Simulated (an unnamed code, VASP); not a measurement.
One calculation of Nb5N, two programs

INCAR

```
SYSTEM = Nb5N
PREC = Accurate ; ENCUT = 600
EDIFF = 1E-6 ; ISMEAR = 0
SIGMA = 0.1 ; LREAL = .FALSE.
LASPH = .TRUE. ; NELM = 80
ALGO = Normal ; ISIF = 3
LWAVE = .FALSE. ; LCHARG = .FALSE.
GGA = PE ; IBRION = 2
NSW = 90 ; EDIFFG = -0.04
```

KPOINTS

```
regular mesh
0
G
  6 6 4
  0 0 0
```

File POSCAR:

```
Nb5N
1.0
    5.2351857700      0.0000000000      0.0000000000
   -2.6175928900      4.5338038700      0.0000000000
    0.0000000000      0.0000000000      4.2531202700
Nb N
5 1
Direct
    0.3333333300      0.6666666700      0.0000000000
    0.6666666700      0.3333333300      0.0000000000
    0.5000000000      0.0000000000      0.5000000000
    0.5000000000      0.5000000000      0.5000000000
    0.0000000000      0.5000000000      0.5000000000
    0.0000000000      0.0000000000      0.0000000000
```

Input for the unnamed code:

```yaml
crystal:
  lattice:
    - [5.23518577, 0.0, 0.0]
    - [-2.61759289, 4.53380387, 0.0]
    - [0.0, 0.0, 4.25312027]
  atoms:
    - { symbol: Nb, position: [0.33333333, 0.66666667, 0.0] }
    - { symbol: Nb, position: [0.66666667, 0.33333333, 0.0] }
    - { symbol: Nb, position: [0.5, 0.0, 0.5] }
    - { symbol: Nb, position: [0.5, 0.5, 0.5] }
    - { symbol: Nb, position: [0.0, 0.5, 0.5] }
    - { symbol: "N", position: [0.0, 0.0, 0.0] }
basis:
  ecutwfc: 420
kpoints:
  mp_grid: { grid: [6, 6, 4] }
hamiltonian:
  xc: pbe
scf:
  occupations: { method: gaussian, width: 0.1 }
  lower_state_search: "off"
output:
  forces: true
  stress: true
  eigenvalues: true
relax:
  adjacent_minimum: "off"
  f_tol: 0.04
  max_steps: 70
  cell: { stress_tol: 0.4 }
```

Change from the starting cell: species swapped into the YNi5 type (P6/mmm, No. 191).

Alike in both runs: task relaxation of cell and atoms; functional PBE; k mesh 6 × 6 × 4; occupations gaussian, width 0.1 eV; no spin polarisation.

|  | VASP | unnamed code |
| --- | --- | --- |
| version | VASP 6.6.1 | unnamed code |
| potentials or method | VASP PAW PBE potentials, release 64 (Nb_sv, N) | scalar-relativistic, plane waves, PAW |
| plane-wave cutoff (eV) | 600 | 420 |
| valence electrons in the cell | 70 | 70 |

```csv
,VASP,unnamed code,unnamed code less VASP
"gap on the k mesh at the Fermi level, each at its own relaxed structure (eV)",none,none,-
relaxed volume (Å³/atom),19.03,19.09,+0.067
relaxed length of the cell vector where the two differ most in proportion (Å),5.169,5.188,+0.0190
```

A gap of «none» marks a metal or a gap that the smearing closes.

The k mesh is coarse, so the values compare programs but aren't converged.

Cost of the runs:

- unnamed code: 74 s of wall time on 1 thread of an Arm Neoverse V1, started by `dft run input.yaml --threads 1 --pin off --max-ram 2560MiB --backend cpu --events-out ev --progress --plain --runs-dir out`.

Each run was timed once on a shared host, so it is rough. The unnamed code's time covers its whole relaxation, of 13 steps. The unnamed code was a development build. These times show the scale of the cost.
